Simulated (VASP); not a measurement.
Ga4AsP3, 8 atoms in the cell. It takes space group P-43m (No. 215, cubic). The conventional cell has a = 5.560 Å, b = 5.560 Å, c = 5.560 Å, α = 90.00°, β = 90.00°, γ = 90.00°. Within 3.2 Å of Ga (site symmetry 3m) lie 3 P at 2.39 Å and 1 As at 2.45 Å. P (site symmetry -42m) has 4 Ga at 2.39 Å within 3.2 Å. As (site symmetry -43m) has 4 Ga at 2.45 Å within 3.2 Å. 

| Quantity | Value |
| --- | --- |
| Program | VASP 6.6.1 |
| Task | relaxation of cell and atoms |
| Functional | PBE |
| Potentials or basis | VASP PAW PBE potentials, release 64 (Ga_d, P, As) |
| Cutoff | 600 eV |
| k mesh | 6 × 6 × 6 |
| Occupations | gaussian, width 0.02 eV |
| Spin | no spin polarisation |
| Dipole correction | no |
| Further INCAR settings | ALGO = Normal; EDIFF = 1e-07; IBRION = 2; EDIFFG = -0.01; NSW = 100; ISIF = 3 |

Potentials or basis: VASP PAW PBE potentials, release 64 (Ga_d, P, As).

Command:

```console
$ cat potpaw_PBE.64/Ga_d/POTCAR potpaw_PBE.64/P/POTCAR potpaw_PBE.64/As/POTCAR > POTCAR
$ mpirun -np 1 vasp_std > vasp.out
```

Hardware: 1 thread of Intel(R) Xeon(R) Platinum 8488C (Sapphire Rapids) (shared host).

Question: How long does it take, and how much memory?

Answer: It took 12 min on 1 thread of Intel(R) Xeon(R) Platinum 8488C (Sapphire Rapids) (shared host), peak memory 0.43 GiB. Counts: scf iterations 44, k points 20, ion steps 6.
